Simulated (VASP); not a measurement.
# FeAs (Fm-3m) in VASP: a series of runs

FeAs is run at these levels: LDA; tasks: single point, relaxation of cell and atoms.

All numbers are computed with VASP 6.6.1; they aren't measurements. Logs are shortened: lines on timing, memory, paths and dates and some standing lists are left out, and cuts for length are marked.

**1. The cell of the first run**

The structure is cubic, space group Fm-3m (No. 225). The conventional cell has a = 4.765 Å, b = 4.765 Å, c = 4.765 Å, α = 90.00°, β = 90.00°, γ = 90.00°. Within 3.1 Å of Fe (site symmetry m-3m) lie 6 As at 2.38 Å. Within 3.1 Å of As (site symmetry m-3m) lie 6 Fe at 2.38 Å.

**2. Single point, LDA, collinear spin, ferromagnetic start**

The input, INCAR:

```
PREC = Accurate
ENCUT = 600
EDIFF = 1E-6
ISMEAR = -1
SIGMA = 0.005
LREAL = False
LASPH = True
NELM = 200
ALGO = Normal
ISIF = 2
LWAVE = False
LCHARG = False
ISPIN = 2
MAGMOM = 2.6 0
LORBIT = 11
LMAXMIX = 4
GGA = CA
NBANDS = 18
GGA_COMPAT = False
```

The input, KPOINTS:

```
Automatic mesh
0
Gamma
  6 6 6
```

The input, POSCAR:

```
FeAs
1.0
    0.0000000000      2.3825966751      2.3825966751
    2.3825966751      0.0000000000      2.3825966751
    2.3825966751      2.3825966751      0.0000000000
Fe As
1 1
Direct
    0.0000000000      0.0000000000      0.0000000000
    0.5000000000      0.5000000000      0.5000000000
```

Potentials or basis: VASP PAW LDA potentials, release 64 (Fe, As).

Run with:

```
$ cat potpaw_LDA.64/Fe/POTCAR potpaw_LDA.64/As/POTCAR > POTCAR
$ mpirun -np 1 vasp_std > vasp.out
```

OUTCAR:

```text
PREC = Accurate
   ENCUT = 600
   EDIFF = 1E-6
   ISMEAR = -1
   LREAL = False
   LASPH = True
   NELM = 200
   ISIF = 2
   ISPIN = 2
   LORBIT = 11
   GGA = CA

 ion  position               nearest neighbor table
   1  0.000  0.000  0.000-   2 2.38   2 2.38   2 2.38   2 2.38   2 2.38   2 2.38
   2  0.500  0.500  0.500-   1 2.38   1 2.38   1 2.38   1 2.38   1 2.38   1 2.38

  LATTYP: Found a face centered cubic cell.
 ALAT       =     4.7651933502

  Lattice vectors:

 A1 = (   0.0000000000,   2.3825966751,   2.3825966751)
 A2 = (   2.3825966751,   0.0000000000,   2.3825966751)
 A3 = (   2.3825966751,   2.3825966751,   0.0000000000)

Analysis of symmetry for initial positions (statically):
=====================================================================
 Subroutine PRICEL returns:
 Original cell was already a primitive cell.

 Routine SETGRP: Setting up the symmetry group for a
 face centered cubic supercell.

 Subroutine GETGRP returns: Found 48 space group operations
 (whereof 48 operations were pure point group operations)
 out of a pool of 48 trial point group operations.

The static configuration has the point symmetry O_h .

Analysis of symmetry for dynamics (positions and initial velocities):
=====================================================================
 Subroutine PRICEL returns:
 Original cell was already a primitive cell.

 Routine SETGRP: Setting up the symmetry group for a
 face centered cubic supercell.

 Subroutine GETGRP returns: Found 48 space group operations
 (whereof 48 operations were pure point group operations)
 out of a pool of 48 trial point group operations.

The dynamic configuration has the point symmetry O_h .

Analysis of structural, dynamic, and magnetic symmetry:
=====================================================================
 Subroutine PRICEL returns:
 Original cell was already a primitive cell.

 Routine SETGRP: Setting up the symmetry group for a
 face centered cubic supercell.

 Subroutine GETGRP returns: Found 48 space group operations
 (whereof 48 operations were pure point group operations)
 out of a pool of 48 trial point group operations.

The overall configuration has the point symmetry O_h .

 Subroutine INISYM returns: Found 48 space group operations
 (whereof 48 operations are pure point group operations),
 and found     1 'primitive' translations

[... 108 lines left out ...]
  Thomas-Fermi vector in A             =   2.414636
   LORBIT       =     11    0 simple, 1 ext, 2 COOP (PROOUT), +10 PAW based schemes
   GGA     = CA    functional components
   LHFCALC =     F    Hartree Fock is set to
   AEXX    =    0.0000 exact exchange contribution
   IVDW    =     0    specifies the selected vdW correction
   LEPSILON=     F    determine dielectric tensor
   LRPA    =     F    only Hartree local field effects (RPA)
 spin polarized calculation
  energy-cutoff  :      600.00
  volume of cell :       27.05
 maximum number of plane-waves:       934
   NGX = 13   NGY = 13   NGZ = 13

 number of electron      12.9999998 magnetization       1.1111694

 Free energy of the ion-electron system (eV)
  ---------------------------------------------------
  ext. energy  EPLUGINS =         0.00000000
  ---------------------------------------------------
  free energy    TOTEN  =       -14.30337049 eV

  energy without entropy =      -14.30305018  energy(sigma->0) =      -14.30321033

 E-fermi :   7.4808     XC(G=0): -12.3346

 val. band max:        7.4036290666   @ k =  -0.3333   0.5000   0.1667
 cond. band min:       7.4816329389   @ k =   0.5000   0.5000   0.0000
 fundamental gap:      0.0780038723
 Fermi energy:         7.4807700146

 spin component 1

 k-point     1 :       0.0000    0.0000    0.0000
  band No.  band energies     occupation
      1      -7.1198      1.00000
      2       5.3628      1.00000
      3       5.3628      1.00000
      4       5.3628      1.00000
      5       5.5530      1.00000
      6       5.5530      1.00000
[... 312 lines left out ...]
      4       3.5449      1.00000
      5       6.4552      1.00000
      6       6.5352      1.00000
[... 10 lines left out ...]
     17      29.5851      0.00000
     18      31.9004      0.00000
 Fermi energy:         7.4807700146

 spin component 2

 k-point     1 :       0.0000    0.0000    0.0000
  band No.  band energies     occupation
      1      -7.0737      1.00000
      2       6.2275      1.00000
      3       6.2275      1.00000
      4       6.2275      1.00000
      5       6.3364      1.00000
      6       6.3364      1.00000
[... 313 lines left out ...]
      5       7.1177      1.00000
      6       7.5715      0.00000
[... 10 lines left out ...]
     17      29.7197      0.00000
     18      32.0371      0.00000

------------------------ aborting loop because EDIFF is reached ----------------------------------------

  FORCE on cell =-STRESS in cart. coord.  units (eV):
  Direction    XX          YY          ZZ          XY          YZ          ZX
  --------------------------------------------------------------------------------------
  -------------------------------------------------------------------------------------
  Total       -0.0805698     -0.0805698     -0.0805698     -0.0000000      0.0000000     -0.0000000
  in kB       -4.7720105     -4.7720105     -4.7720105     -0.0000000      0.0000000     -0.0000000
  external PRESSURE =      -4.7720105 kB  Pullay stress =       0.0000000 kB

 VOLUME and BASIS-vectors are now :
 -----------------------------------------------------------------------------
  energy-cutoff  :      600.00
  volume of cell :       27.05
      direct lattice vectors                 reciprocal lattice vectors
     0.000000000  2.382596675  2.382596675    -0.209855073  0.209855073  0.209855073
     2.382596675  0.000000000  2.382596675     0.209855073 -0.209855073  0.209855073
     2.382596675  2.382596675  0.000000000     0.209855073  0.209855073 -0.209855073

 POSITION                                       TOTAL-FORCE (eV/Angst)
 -----------------------------------------------------------------------------------
      0.00000      0.00000      0.00000        -0.000000      0.000000     -0.000000
      2.38260      2.38260      2.38260         0.000000     -0.000000      0.000000
 -----------------------------------------------------------------------------------
    total drift:                               -0.000000      0.000000      0.000000

  FREE ENERGIE OF THE ION-ELECTRON SYSTEM (eV)
  ---------------------------------------------------
  free  energy   TOTEN  =       -14.3033704870 eV

  energy  without entropy=      -14.3030501792  energy(sigma->0) =      -14.30321033

 total charge

# of ion       s       p       d       tot
------------------------------------------
    1        0.417   0.450   6.576   7.443
    2        1.225   1.565   0.091   2.880
--------------------------------------------------
tot          1.641   2.015   6.667  10.323

 magnetization (x)

# of ion       s       p       d       tot
------------------------------------------
    1        0.056   0.001   1.074   1.131
    2        0.006  -0.036   0.004  -0.026
--------------------------------------------------
tot          0.063  -0.035   1.078   1.106
```

Wall time 21 s (1 thread of Intel Xeon 8481C, shared host); peak memory 0.15 GiB.

What came out:

| Quantity | Value |
| --- | --- |
| Free energy | -14.3034 eV |
| Pressure | -0.5 GPa |
| Net moment | 1.11 μB per cell |
| Site moments | Fe +1.13; As -0.03 μB |
| Valence electrons inside the program's atomic spheres | Fe 7.44; As 2.88 |

Caveat: the k points lie up to 0.38 Å⁻¹ apart; a cell with one magnetic atom can't hold antiferromagnetic order, which such compounds often take.

**3. Relaxation of cell and atoms, LDA, collinear spin, ferromagnetic start**

This run uses another cell than the first one, of 17.56 Å³/atom.

The input, INCAR:

```
ALGO     = Normal         # electronic algorithm
EDIFF    = 1E-7           # SCF threshold, eV
EDIFFG   = -0.05          # ionic threshold
ENCUT    = 600            # plane-wave cutoff, eV
GGA      = CA             # functional
GGA_COMPAT= False        
IBRION   = 2              # ionic algorithm
ISIF     = 3              # what is computed and relaxed
ISMEAR   = -1             # smearing method
ISPIN    = 2              # spin polarisation
LASPH    = True           # aspherical terms in the spheres
LCHARG   = False          # write CHGCAR
LMAXMIX  = 4              # l up to which the mixer works
LORBIT   = 11             # projections on sites
LREAL    = False          # projectors in reciprocal space
LWAVE    = False          # write WAVECAR
MAGMOM   = 2.6 0          # initial moments
NELM     = 200            # most SCF steps
NELMIN   = 4            
NSW      = 60             # ionic steps
PREC     = Accurate       # precision mode
SIGMA    = 0.005          # smearing width, eV
```

The input, KPOINTS:

```
k-points
0
Gamma
  6 6 6
```

The input, POSCAR:

```
FeAs
1.0
    0.0000000000      2.5993774900      2.5993774900
    2.5993774900      0.0000000000      2.5993774900
    2.5993774900      2.5993774900      0.0000000000
Fe As
1 1
Direct
    0.0000000000      0.0000000000      0.0000000000
    0.5000000000      0.5000000000      0.5000000000
```

Potentials or basis: VASP PAW LDA potentials, release 64 (Fe, As).

Run with:

```
$ cat potpaw_LDA.64/Fe/POTCAR potpaw_LDA.64/As/POTCAR > POTCAR
$ mpirun -np 1 vasp_std > vasp.out
```

It took 1.7 min on 1 thread of Intel Xeon (Emerald Rapids), shared host; peak memory 0.18 GiB.

Results (log left out):

```yaml
Free_energy: -14.2978 eV
Relaxed_volume: 13.21 Å³/atom
Relaxed_cell: a = 3.343 Å, b = 3.343 Å, c = 3.343 Å, α = 60.00°, β = 60.00°, γ = 60.00°
Space_group_after_relaxing_to_0.1_Å: Fm-3m (No. 225)
Energy_gained_by_relaxing: 271.0 meV/atom
Ionic_steps: 4
Pressure_after_relaxing: -0.1 GPa
Net_moment: 0.28 μB per cell
Site_moments: Fe +0.28; As -0.01 μB
Valence_electrons_inside_the_program's_atomic_spheres: Fe 7.51; As 2.89
```

Step by step:
```csv
step,energy change (eV),largest force (eV/Å),pressure (GPa),volume (Å³)
1,0.0000,0.0000,-18.51,35.13
2,-0.5334,0.0000,4.59,25.79
3,-0.5367,0.0000,-3.32,26.91
4,-0.5420,0.0000,-0.12,26.42
```

Final structure:
```
CELL_PARAMETERS angstrom
0.00000 2.36402 2.36402
2.36402 0.00000 2.36402
2.36402 2.36402 0.00000
ATOMIC_POSITIONS crystal
Fe 0.00000 0.00000 0.00000
As 0.50000 0.50000 0.50000
```

Levels at points of the mesh, in eV from the Fermi level:
Spin up:
| k point | band 3 | band 4 | band 5 | band 6 | band 7 | band 8 | band 9 | band 10 |
| --- | --- | --- | --- | --- | --- | --- | --- | --- |
| (0.00, 0.00, 0.00) | -1.73 | -1.73 | -1.55 | -1.55 | 1.81 | 1.81 | 1.81 | 8.82 |
| (0.50, 0.00, 0.00) | -3.69 | -3.69 | -0.73 | -0.73 | -0.15 | 5.05 | 5.05 | 5.45 |
| (0.50, 0.50, 0.00) | -2.93 | -1.75 | -1.75 | -1.10 | -0.43 | -0.43 | 0.45 | 3.76 |
Spin down:
```csv
k point,band 3,band 4,band 5,band 6,band 7,band 8,band 9,band 10
"(0.00, 0.00, 0.00)",-1.50,-1.50,-1.39,-1.39,1.82,1.82,1.82,8.85
"(0.50, 0.00, 0.00)",-3.59,-3.59,-0.47,-0.47,0.11,5.15,5.15,5.47
"(0.50, 0.50, 0.00)",-2.74,-1.74,-1.74,-0.92,-0.15,-0.15,0.61,3.85
```

Caveat: the volume moved by over 15 % at a fixed basis, so the end points are rough.
